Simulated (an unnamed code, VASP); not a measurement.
Rh: VASP beside the unnamed code

Contents of INCAR:

```
SYSTEM = Rh
ALGO = Normal
EDIFF = 1E-6
ENCUT = 500
GGA = PE
GGA_COMPAT = .FALSE.
ISIF = 2
ISMEAR = 0
LASPH = .TRUE.
LCHARG = .FALSE.
LREAL = .FALSE.
LWAVE = .FALSE.
NBANDS = 14
NELM = 120
PREC = Accurate
SIGMA = 0.1
```

Contents of KPOINTS:

```
k-points
0
G
  8 8 8
  0 0 0
```

POSCAR

```
Rh
1.0
   -1.6528862080      1.6528862080      1.6528862080
    1.6528862080     -1.6528862080      1.6528862080
    1.6528862080      1.6528862080     -1.6528862080
Rh
1
Direct
    0.0000000000      0.0000000000      0.0000000000
```

Input for the unnamed code:

```yaml
crystal:
  lattice:
    - [-1.652886208, 1.652886208, 1.652886208]
    - [1.652886208, -1.652886208, 1.652886208]
    - [1.652886208, 1.652886208, -1.652886208]
  atoms:
    - { symbol: Rh, position: [0.0, 0.0, 0.0] }
basis:
  ecutwfc: 420
kpoints:
  mp_grid: { grid: [8, 8, 8] }
hamiltonian:
  xc: pbe
scf:
  occupations: { method: gaussian, width: 0.1 }
output:
  forces: true
  stress: true
  eigenvalues: true
```

Alike in both runs: task single point; functional PBE; k mesh 8 × 8 × 8; occupations gaussian, width 0.1 eV; no spin polarisation.

```csv
,VASP,unnamed code
version,VASP 6.6.1,unnamed code
potentials or method,"VASP PAW PBE potentials, release 64 (Rh_pv)","scalar-relativistic, plane waves, PAW"
plane-wave cutoff (eV),500,420
valence electrons in the cell,15,17
```

```csv
,VASP,unnamed code,unnamed code less VASP
gap on the k mesh at the Fermi level (eV),none,none,-
pressure (GPa),-28.9,-29.0,-0.07
```

A gap of «none» marks a metal or a gap that the smearing closes. Both programs put the cell under strong tension, so it lies far from rest at this level. VASP's potentials hold 15 valence electrons a cell and the unnamed code's 17, so a difference there can come from the potentials and not from the codes.

Run times:

|  | VASP | unnamed code |
| --- | --- | --- |
| wall time | not given | 0.39 s |
| run on | 1 core | 1 thread |
| processor | Intel Xeon 8259CL | not recorded |
| launch command | `mpirun -np 1 vasp_std > vasp.out` | `dft run input.yaml --threads 1 --pin off --max-ram 1331MiB --backend cpu --events-out ev --progress --plain --runs-dir out` |

Each time is that of a single run on a shared host, so it is rough. A run may also have computed things that aren't shown. The unnamed code was a development build. These times show the scale of the cost.
